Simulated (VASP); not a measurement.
## InP: single point with PBE

Crystal: InP.

```
CELL_PARAMETERS angstrom
4.21440 0.00000 0.00000
0.00000 4.21440 0.00000
0.00000 0.00000 11.92014
ATOMIC_POSITIONS crystal
In 0.00000 0.00000 0.00000
In 0.50000 0.50000 0.25000
In 0.00000 0.50000 0.62500
In 0.50000 0.00000 0.87500
P 0.00000 0.50000 0.12500
P 0.50000 0.00000 0.37500
P 0.00000 0.00000 0.50000
P 0.50000 0.50000 0.75000
```

```
Program                : VASP 6.6.1
Task                   : single point
Functional             : PBE
Potentials or basis    : VASP PAW PBE potentials, release 64 (In_d, P)
Cutoff                 : 520 eV
k mesh                 : 6 × 6 × 3
Occupations            : gaussian, width 0.05 eV
Spin                   : no spin polarisation
Dipole correction      : no
Further INCAR settings : ALGO = Normal; EDIFF = 1e-06; NBANDS = 46
```

The pressure is 1.8 GPa and the largest force is 2.051 eV/Å. The band gap on the k mesh is 0.02 eV (least direct gap 0.08 eV).

Forces in eV/Å, atoms in the order of the input:
```
In   0.000  0.000  1.993
In   0.000  0.000 -0.194
In   0.000  0.000  0.194
In   0.000  0.000 -1.993
P    0.000  0.000  0.388
P    0.000  0.000  2.051
P    0.000  0.000 -2.051
P    0.000  0.000 -0.388
```

Stress tensor (GPa, compression positive):
```
2.39 0.00 0.00
0.00 1.77 0.00
0.00 0.00 1.35
```

Levels at points of the mesh, in eV from the valence-band top:
| k point | band 33 | band 34 | band 35 | band 36 | band 37 | band 38 | band 39 | band 40 |
| --- | --- | --- | --- | --- | --- | --- | --- | --- |
| (0.00, 0.00, 0.00) | -2.02 | -1.05 | -0.80 | -0.62 | 0.71 | 0.99 | 1.11 | 1.59 |
| (0.50, 0.00, 0.00) | -1.53 | -1.53 | -1.26 | -1.26 | 0.37 | 0.37 | 2.19 | 2.19 |
| (0.00, 0.50, 0.00) | -1.63 | -1.60 | -1.55 | -1.08 | 0.64 | 1.31 | 1.48 | 2.11 |
| (0.50, 0.50, 0.00) | -2.87 | -2.87 | -2.18 | -2.18 | 0.62 | 0.62 | 1.31 | 1.31 |

Wall time 6.1 min on 1 thread of Intel(R) Xeon(R) Platinum 8259CL CPU @ 2.50GHz (Skylake/Cascade Lake) (shared host), peak memory 0.41 GiB.

Caveat: semilocal functionals underestimate gaps, and a narrow one can read as zero; spin-orbit coupling is left out, which moves the levels of the heavy elements; forces of over 1 eV/Å act on the atoms, so gaps and moduli don't describe the material at rest. A k mesh can miss the band edges.
